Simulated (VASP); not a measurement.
BaTiO3:

```
Ba Ti O
1.0
     3.94574    0.00000    0.00000
     0.00000    3.94574    0.00000
     0.00000    0.00000    3.96370
Ba Ti O
1 1 3
Direct
  0.00000 0.00000 0.00000
  0.50000 0.50000 0.49000
  0.00000 0.50000 0.51700
  0.50000 0.00000 0.51700
  0.50000 0.50000 0.01900
```

Base run:

| Quantity | Value |
| --- | --- |
| Program | VASP 6.6.1 |
| Functional | BLYP |
| Dispersion | D4 |
| Potentials or basis | VASP PAW PBE potentials, release 64 (Ba_sv, Ti_sv, O_h) |
| Cutoff | 1340 eV |
| k mesh | 7 × 7 × 7 |
| Occupations | fermi-dirac, width 0.05 eV |
| Spin | no spin polarisation |

Its results: band gap on the k mesh 1.98 eV (least direct gap 2.14 eV); pressure 12.3 GPa; largest force 0.125 eV/Å.

Question: The run is repeated on the same cell with these changes: functional from BLYP to revPBE; dispersion from D4 to D3(BJ). What comes out?

Answer: Band gap on the k mesh 1.99 eV (least direct gap 2.14 eV); pressure 8.2 GPa; largest force 0.129 eV/Å.

Several settings changed at once.

Caveats: the cell stands under pressure; the PAW data sets were made with another functional, which shifts forces and pressure a little; spin-orbit coupling is left out, which moves the levels of the heavy elements.

A k mesh can miss the band edges.

Wall-clock times with 5 atoms in the input: BLYP+D4 single point, 3.1 min; revPBE+D3(BJ) single point, 3.3 min. They ran on one MPI rank of Intel Xeon Platinum 8488C (Sapphire Rapids). Launch command: `mpirun -np 1 vasp_std > vasp.out`. This isn't a like-for-like benchmark. The hosts were shared with other jobs, which can slow a run.
